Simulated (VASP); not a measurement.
Input of a VASP 6.6.1 run:

Contents of INCAR:

```
SYSTEM = SmTa3Cl2
  PREC = Accurate
  ENCUT = 500
  EDIFF = 1E-6
  ISMEAR = 0
  SIGMA = 0.2
  LREAL = .FALSE.
  LASPH = .TRUE.
  NELM = 200
  ALGO = Normal
  ISIF = 2
  LWAVE = .FALSE.
  LCHARG = .TRUE.
  GGA = PE
  LELF = .TRUE.
  LVHAR = .TRUE.
  NBANDS = 38
  GGA_COMPAT = .FALSE.
  LMAXMIX = 6
```

The input KPOINTS:

```
Automatic mesh
0
G
  4 4 4
  0 0 0
```

File POSCAR:

```
SmTa3Cl2
1.0
    2.7324834703      1.5776000671      5.6659401952
   -2.7324834703      1.5776000671      5.6659401952
    0.0000000000     -3.1552001342      5.6659401952
Sm Ta Cl
1 3 2
Direct
    0.0000000000      0.0000000000      0.0000000000
    0.0000000000      0.5000000000      0.0000000000
    0.5000000000      0.0000000000      0.0000000000
    0.0000000000      0.0000000000      0.5000000000
    0.7109148150      0.7109148150      0.7109148150
    0.2890851850      0.2890851850      0.2890851850
```

Potentials or basis: VASP PAW PBE potentials, release 64 (Sm_3, Ta_pv, Cl), 4f in core.

The run is started by

```console
$ cat potpaw_PBE.64/Sm_3/POTCAR potpaw_PBE.64/Ta_pv/POTCAR potpaw_PBE.64/Cl/POTCAR > POTCAR
$ mpirun -np 1 vasp_std > vasp.out
```

(1) Predict the largest force.

(2) Predict the pressure.

## Answers

(1) 0.026 eV/Å.

(2) 0.2 GPa.

Caveat: the run has no spin polarisation.

Timing: the PBE single point behind this (6 atoms in its input) needed 1.9 min (wall time) on one MPI rank of Intel Xeon 6975P-C (Granite Rapids). The host was shared with other jobs.
